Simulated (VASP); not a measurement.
Write the native input for VASP 6.6.1 that does the following.

```
Task                   : single point
Functional             : PBE
Potentials or basis    : VASP PAW PBE potentials, release 64 (Rb_sv, Si)
Cutoff                 : 500 eV
k mesh                 : 16 × 16 × 16
Occupations            : gaussian, width 0.1 eV
Spin                   : no spin polarisation
Dipole correction      : no
Further INCAR settings : ALGO = Normal; EDIFF = 1e-06; NBANDS = 18
```

The structure of Rb2Si lies in POSCAR:

```
Rb2Si
1.0
   -2.0843815745      2.0843815745      8.3795752339
    2.0843815745     -2.0843815745      8.3795752339
    2.0843815745      2.0843815745     -8.3795752339
Rb Si
2 1
Direct
    0.6215548956      0.6215548956      0.0000000000
    0.3784451044      0.3784451044      0.0000000000
    0.0000000000      0.0000000000      0.0000000000
```

One way to write it, as run:

INCAR

```
SYSTEM = Rb2Si
ALGO = Normal
EDIFF = 1E-6
ENCUT = 500
GGA = PE
GGA_COMPAT = .False.
ISIF = 2
ISMEAR = 0
LASPH = .True.
LCHARG = .False.
LREAL = .False.
LWAVE = .False.
NBANDS = 18
NELM = 120
PREC = Accurate
SIGMA = 0.1
```

KPOINTS

```
k-points
0
Gamma
  16 16 16
  0 0 0
```

Potentials or basis: VASP PAW PBE potentials, release 64 (Rb_sv, Si).

Launch:

```console
$ cat potpaw_PBE.64/Rb_sv/POTCAR potpaw_PBE.64/Si/POTCAR > POTCAR
$ mpirun -np 1 vasp_std > vasp.out
```

Results of the run:

* Pressure: 0.0 GPa
* Band gap on the k mesh: zero (bands 11 and 12 overlap by 1.16 eV)

It took 71 min on 1 thread of Oxide Virtual Turin-like Processor, on a shared host, peak memory 1.2 GiB.
